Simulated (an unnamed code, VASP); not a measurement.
# Two plane-wave programs on CuO

INCAR

```
SYSTEM = CuO
PREC     = Accurate       ! precision mode
ENCUT    = 600            ! plane-wave cutoff, eV
EDIFF    = 1E-6           ! SCF threshold, eV
ISMEAR   = -1             ! smearing method
SIGMA    = 0.05           ! smearing width, eV
LREAL    = .False.        ! projectors in reciprocal space
LASPH    = .True.         ! aspherical terms in the spheres
NELM     = 150            ! most SCF steps
ALGO     = Normal         ! electronic algorithm
ISIF     = 3              ! what is computed and relaxed
LWAVE    = .False.        ! write WAVECAR
LCHARG   = .False.        ! write CHGCAR
LMAXMIX  = 4              ! l up to which the mixer works
LDAU     = .True.         ! DFT+U
LDAUTYPE = 2            
LDAUL    = 2 -1           ! shell
LDAUU    = 5.3 0          ! U, eV
LDAUJ    = 0 0          
LDAUPRINT= 1            
IBRION   = 2              ! ionic algorithm
NSW      = 60             ! ionic steps
EDIFFG   = -0.01          ! ionic threshold
```

File KPOINTS:

```
regular mesh
0
Gamma
  8 8 6
  0 0 0
```

POSCAR

```
CuO
1.0
    3.4220509700      0.0000000000      0.0000000000
    0.0000000000      3.4220509700      0.0000000000
    0.0000000000      0.0000000000      4.2604614800
Cu O
2 2
Direct
    0.0000000000      0.5000000000      0.0000000000
    0.5000000000      0.0000000000      0.5000000000
    0.0000000000      0.0000000000      0.2500000000
    0.0000000000      0.0000000000      0.7500000000
```

The input input.yaml:

```yaml
crystal:
  lattice:
    - [3.42205097, 0.0, 0.0]
    - [0.0, 3.42205097, 0.0]
    - [0.0, 0.0, 4.26046148]
  atoms:
    - { symbol: Cu, position: [0.0, 0.5, 0.0] }
    - { symbol: Cu, position: [0.5, 0.0, 0.5] }
    - { symbol: O, position: [0.0, 0.0, 0.25] }
    - { symbol: O, position: [0.0, 0.0, 0.75] }
hamiltonian:
  xc: lda
  pseudopotentials: { kind: paw }
  hubbard: { sites: [{ species: Cu, l: d, u_eff: 5.3 }] }
kpoints:
  mp_grid: { grid: [8, 8, 6] }
scf:
  occupations: { method: fermi_dirac, width: 0.05 }
output:
  forces: true
  stress: true
  eigenvalues: true
  write_density: true
  write_potential: true
  elf: true
  volumetric_format: npy
relax:
  f_tol: 0.01
  max_steps: 40
  cell: { stress_tol: 0.05 }
```

Alike in both runs: task relaxation of cell and atoms; functional LDA; k mesh 8 × 8 × 6; occupations fermi-dirac, width 0.05 eV; no spin polarisation; Hubbard terms Cu d U = 5.3 eV.

|  | VASP | unnamed code |
| --- | --- | --- |
| version | VASP 6.6.1 | unnamed code |
| potentials or method | VASP PAW LDA potentials, release 64 (Cu, O) | unnamed-code PAW |
| plane-wave cutoff (eV) | 600 | 420 |
| valence electrons in the cell | 34 | 50 |

|  | VASP | unnamed code | unnamed code less VASP |
| --- | --- | --- | --- |
| gap on the k mesh at the Fermi level, each at its own relaxed structure (eV) | none | none | - |
| relaxed volume (Å³/atom) | 10.02 | 10.42 | +0.396 |
| relaxed cell length with the largest relative difference (Å) | 2.823 | 2.864 | +0.0408 |

LDA's correlation is that of Perdew and Zunger in VASP and of Perdew and Wang (1992) in the unnamed code. The programs project onto different local orbitals, so the same U acts differently, and such runs can settle in different states. A gap of «none» marks a metal or a gap that the smearing closes. VASP's potentials hold 34 valence electrons a cell and the unnamed code's 50, so a difference there can come from the potentials and not from the codes.

Noted on VASP's run: the volume moved by over 15 %. Noted on the unnamed code's run: the volume moved by over 15 %; the plane-wave basis is chosen anew once the cell has moved, so the energies of steps on either side of that aren't comparable.

How long it took:

- unnamed code: 48 s of wall time on 2 threads of an Arm Neoverse V1, started by `dft run input.yaml --threads 2 --pin off --max-ram 5632MiB --backend cpu --events-out ev --progress --plain --runs-dir out`.

Each run was timed once on a shared host, so it is rough. The unnamed code's time covers its whole relaxation, of 13 steps. The unnamed code was a development build. These times show the scale of the cost.
